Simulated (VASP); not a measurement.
Crystal: Ca2ZrN2.

```xyz
5
Lattice="-1.6950 2.1650 5.5600 1.6950 -2.1650 5.5600 1.6950 2.1650 -5.5600" Properties=species:S:1:pos:R:3 pbc="T T T"
Ca    0.0000    2.1650    3.1803
Ca    1.6950    0.0000    2.3797
Zr    0.0000    2.1650    0.0000
N     0.0000    0.0000    3.9587
N     0.0000    0.0000    7.1613
```

```yaml
Program: VASP 6.6.1
Task: relaxation of cell and atoms
Functional: PBE
Potentials_or_basis: VASP PAW PBE potentials, release 64 (Ca_sv, Zr_sv, N)
Cutoff: 600 eV
k_mesh: 4 × 4 × 4
Occupations: gaussian, width 0.15 eV
Spin: no spin polarisation
```

At the start: pressure 8.5 GPa; volume 16.32 Å³/atom.

How do energy, volume and symmetry change on relaxing?

Over 10 steps the energy falls by 326.2 meV/atom and the volume is 17.39 Å³/atom (+6.5 %); space group Immm (No. 71, to 0.1 Å) before and after.

Step by step:
| step | energy change (eV) | largest force (eV/Å) | pressure (GPa) | volume (Å³) |
| --- | --- | --- | --- | --- |
| 1 | 0.0000 | 2.1321 | 8.52 | 81.61 |
| 2 | -1.0088 | 1.1394 | -4.14 | 92.04 |
| 3 | -1.0230 | 0.9878 | -5.44 | 93.95 |
| 4 | -1.2720 | 1.5753 | 2.21 | 88.33 |
| 5 | -1.2750 | 1.4501 | 1.38 | 88.83 |
| 6 | -1.5326 | 0.6489 | 0.56 | 87.86 |
| 7 | -1.6125 | 0.4460 | 0.02 | 86.38 |
| 8 | -1.6276 | 0.1272 | 0.14 | 86.82 |
| 9 | -1.6276 | 0.1575 | 0.12 | 86.78 |
| 10 | -1.6312 | 0.0440 | -0.17 | 86.93 |

Final structure:
```cif
data_structure
_symmetry_space_group_name_H-M 'P 1'
_symmetry_Int_Tables_number 1
_cell_length_a 5.9884
_cell_length_b 5.9884
_cell_length_c 5.9884
_cell_angle_alpha 147.967
_cell_angle_beta 129.623
_cell_angle_gamma 60.957
_cell_volume 86.93
loop_
_atom_site_label
_atom_site_type_symbol
_atom_site_fract_x
_atom_site_fract_y
_atom_site_fract_z
_atom_site_occupancy
Ca1 Ca 0.82089 0.32089 0.50000 1
Ca2 Ca 0.17911 0.67911 0.50000 1
Zr1 Zr 0.50000 0.00000 0.50000 1
N1 N 0.35489 0.35489 0.00000 1
N2 N 0.64511 0.64511 0.00000 1
```

Caveat: the k points lie up to 0.50 Å⁻¹ apart in the final cell, too coarse for converged energies and pressures of a metal; the relaxation stopped at a loose force limit of 0.08 eV/Å, so its end isn't a converged minimum.

The PBE cell relaxation behind this (5 atoms in its input) took 11 min on one MPI rank of virtual AMD Turin. The command was `mpirun -np 1 vasp_std > vasp.out`. The host was shared with other jobs.
